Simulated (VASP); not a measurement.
Set up this calculation in VASP 6.6.1, as the native input.

```yaml
Task: single point
Functional: LDA
Potentials_or_basis: VASP PAW LDA potentials, release 64 (Si)
Cutoff: 500 eV
k_mesh: 8 × 8 × 8
Occupations: gaussian, width 0.02 eV
Spin: no spin polarisation
Dipole_correction: no
Further_INCAR_settings: ALGO = Normal; EDIFF = 1e-06; NBANDS = 11
```

The structure of Si lies in POSCAR:

```
Si
1.0
    0.0000000000      2.7009713491      2.7009713491
    2.7009713491      0.0000000000      2.7009713491
    2.7009713491      2.7009713491      0.0000000000
Si
2
Direct
    0.0000000000      0.0000000000      0.0000000000
    0.2500000000      0.2500000000      0.2500000000
```

The input as run:

INCAR

```
SYSTEM = Si
PREC     = Accurate       ! precision mode
ENCUT    = 500            ! plane-wave cutoff, eV
EDIFF    = 1E-6           ! SCF threshold, eV
ISMEAR   = 0              ! smearing method
SIGMA    = 0.02           ! smearing width, eV
LREAL    = .False.        ! projectors in reciprocal space
LASPH    = .True.         ! aspherical terms in the spheres
NELM     = 120            ! most SCF steps
ALGO     = Normal         ! electronic algorithm
ISIF     = 2              ! what is computed and relaxed
LWAVE    = .False.        ! write WAVECAR
LCHARG   = .False.        ! write CHGCAR
GGA      = CA             ! functional
NBANDS   = 11             ! bands
GGA_COMPAT= .False.
```

KPOINTS

```
Automatic mesh
0
Gamma
  8 8 8
  0 0 0
```

Potentials or basis: VASP PAW LDA potentials, release 64 (Si).

Launch:

```console
$ cat potpaw_LDA.64/Si/POTCAR > POTCAR
$ mpirun -np 1 vasp_std > vasp.out
```

Results of the run:

```
Pressure               : 0.1 GPa
Band gap on the k mesh : 0.49 eV (least direct gap 2.53 eV)
```

Run time: 11 s on 1 thread of Intel Xeon 8259CL (shared host), peak memory 0.13 GiB.
